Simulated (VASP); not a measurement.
Write the native input for VASP 6.6.1 that does the following.

```
Task                   : single point
Functional             : PBEsol
Dispersion             : D3(BJ)
Potentials or basis    : VASP PAW PBE potentials, release 64 (Se, In_d)
Cutoff                 : 400 eV
k mesh                 : 12 × 12 × 1
Occupations            : gaussian, width 0.04 eV
Spin                   : no spin polarisation
Dipole correction      : yes
Further INCAR settings : ALGO = Normal; EDIFF = 1e-06; NBANDS = 27; NELMDL = -8
```

The structure of InSe lies in POSCAR:

```
InSe
1.0
    3.9499754796      0.0000000000      0.0000000000
   -1.9749877398      3.4207791097      0.0000000000
    0.0000000000      0.0000000000     28.7600000000
Se In
2 2
Direct
    0.6666666667      0.3333333333      0.2703614251
    0.6666666667      0.3333333333      0.4561902383
    0.3333333333      0.6666666667      0.3155698425
    0.3333333333      0.6666666667      0.4112582575
```

These files were run (other wordings do the same):

INCAR

```
ALGO = Normal
DIPOL = 0.5 0.5 0.363
EDIFF = 1E-6
ENCUT = 400
GGA = PS
GGA_COMPAT = F
IDIPOL = 3
ISIF = 2
ISMEAR = 0
IVDW = 12
LASPH = T
LCHARG = F
LDIPOL = T
LREAL = F
LWAVE = F
NBANDS = 27
NELM = 120
NELMDL = -8
PREC = Accurate
SIGMA = 0.04
```

KPOINTS

```
k-points
0
Gamma
  12 12 1
```

Potentials or basis: VASP PAW PBE potentials, release 64 (Se, In_d).

Command:

```sh
$ cat potpaw_PBE.64/Se/POTCAR potpaw_PBE.64/In_d/POTCAR > POTCAR
$ mpirun -np 1 vasp_std > vasp.out
```

Results of the run:

```
Largest force              : 0.082 eV/Å
Band gap on the k mesh     : 1.82 eV (least direct gap 1.91 eV)
Dispersion energy per atom : -0.209 eV
```

Caveat: the PAW data sets were made with another functional, which shifts forces and pressure a little; spin-orbit coupling is left out, which moves the levels of the heavy elements.

Run time: 4 min on 1 thread of Intel Xeon 8481C, with other jobs on the host, peak memory 0.43 GiB.
